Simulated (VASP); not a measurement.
Input of a VASP 6.6.1 run:

Contents of INCAR:

```
SYSTEM = Si
ALGO     = Normal         ! electronic algorithm
EDIFF    = 1E-7           ! SCF threshold, eV
ENCUT    = 520            ! plane-wave cutoff, eV
GGA      = PE             ! functional
ISIF     = 2              ! what is computed and relaxed
ISMEAR   = 0              ! smearing method
ISPIN    = 2              ! spin polarisation
LASPH    = .TRUE.         ! aspherical terms in the spheres
LCHARG   = .FALSE.        ! write CHGCAR
LORBIT   = 11             ! projections on sites
LREAL    = Auto         
LWAVE    = .FALSE.        ! write WAVECAR
MAGMOM   = 0 0 0 0 0 0 0 0 0 0 0.16 0 0 0 0 0 0 0 0 0 0 0 0 0 0 0 0 0 0.16 0 0 0 0 0 0 0 0 0 0 0 0 0 0 0 0 0 0 0 0 0 0 0 0 0 0 0 0 0 0.16 0.16 0 0 0 ! initial moments
NBANDS   = 167            ! bands
NELECT   = 253.0        
NELM     = 150            ! most SCF steps
PREC     = Accurate       ! precision mode
SIGMA    = 0.02           ! smearing width, eV
```

KPOINTS

```
k-points
0
G
  1 1 1
  0 0 0
```

File POSCAR:

```
Si
1.0
   10.8600000000      0.0000000000      0.0000000000
    0.0000000000     10.8600000000      0.0000000000
    0.0000000000      0.0000000000     10.8600000000
Si
63
Direct
    0.4999714549     -0.0012849908     -0.0009474217
    0.6246627993      0.1249058932      0.1249495396
    0.7500410681      0.2498558932     -0.0005109576
    0.8763398711      0.3760609576      0.1238095764
    0.7488858195     -0.0013608656      0.2512658379
    0.8749080110      0.1246503683      0.3752457643
    0.0000482505     -0.0001965009     -0.0004155617
    0.1263448435      0.1260857274      0.1238336096
    0.2516402394      0.2531309392     -0.0014899632
    0.3790603131      0.3826571823      0.1172570902
    0.5002377532      0.5133611418     -0.0134068140
    0.6241389503      0.6250093923      0.1238953039
    0.7489408840      0.7497386740     -0.0009571823
    0.8751409761      0.8743519337      0.1250038674
    0.2505970534     -0.0002458564      0.2500838858
    0.3767409761      0.1228591160      0.3770179558
    0.4984823204      0.2517496317      0.2481222836
    0.6245993554      0.3749281768      0.3750224678
    0.7500499079      0.5003235727      0.2500711786
    0.8731784530      0.6264723757      0.3769862799
    0.4961543278     -0.0079981584      0.5079395028
    0.6235880295      0.1216131676      0.6265721915
    0.7488809392      0.2486383057      0.5012473297
    0.8751278085      0.3748915285      0.6255488950
    0.7422311234     -0.0080234807      0.7539686004
    0.8731216390      0.1228627072      0.8733914365
    0.0033736648      0.5013939227     -0.0014935543
    0.1329960405      0.6288085635      0.1171651934
    0.2636115101      0.7500621547     -0.0135206262
    0.3752624309      0.8738581031      0.1238709945
    0.0003085635      0.2500526703      0.2498372928
    0.1262943831      0.3761110497      0.3738012891
    0.2516564457      0.5014007366      0.2467833333
    0.3750359116      0.6248001842      0.3750362799
    0.5001844383      0.7499362799      0.2500673112
    0.6235551565      0.8733597606      0.3782959484
   -0.0011127072     -0.0013663904      0.5012769797
    0.1252189687      0.1248907919      0.6254942910
    0.2505976059      0.2498500000      0.5000488029
    0.3752440147      0.3760067219      0.6260148250
    0.4999781768      0.5008731123      0.5012218232
    0.6115755985      0.6247865562      0.6386089319
    0.7422985267      0.7459387661      0.5078127993
    0.8718568140      0.8733134438      0.6265618785
    0.2511175875     -0.0012944751      0.7501856354
    0.3750393186      0.1249090239      0.8751209945
    0.5001787293      0.2498543278      0.7499551565
    0.6240853591      0.3760601289      0.8748894107
    0.7489561694      0.5008637201      0.7501758748
    0.8751335175      0.6247966851      0.8751294659
    0.0020829650      0.7481795580      0.2480889503
    0.1251594843      0.8743590239      0.3750267956
    0.0000683241      0.5003482505      0.5001553407
    0.1262910681      0.6250101289      0.6260574586
    0.2511123389      0.7497323204      0.5012227440
    0.3750235727      0.8612095764      0.6387075506
    0.0020402394      0.2517387661      0.7516674954
    0.1328927256      0.3826524862      0.8711003683
    0.2636066298      0.5133195212      0.7499258748
    0.4375809392      0.6874686924      0.8125700737
    0.6114664825      0.8612500921      0.8751569061
    0.0000843462      0.7499354512      0.7499779006
    0.1262363720      0.8739160221      0.8748915285
```

Potentials or basis: VASP PAW PBE potentials, release 64 (Si).

Command:

```bash
$ cat potpaw_PBE.64/Si/POTCAR > POTCAR
$ mpirun -np 1 vasp_gam > vasp.out
```

(1) Estimate the site moments.

(2) Estimate the largest force.

(3) Estimate the net moment.

## Answers

(1) Si +0.01, +0.00, +0.03, -0.00, +0.04, -0.01 (each value once) μB.

(2) 0.547 eV/Å.

(3) 1.00 μB per cell.

Caveat: the k points lie up to 0.58 Å⁻¹ apart; the cell carries a net charge on a neutralising background, which shifts energy and pressure.

The PBE single point behind this (63 atoms in its input) needed 15 min on one MPI rank of Intel Xeon 8481C. The host was shared with other jobs, which can slow a run.
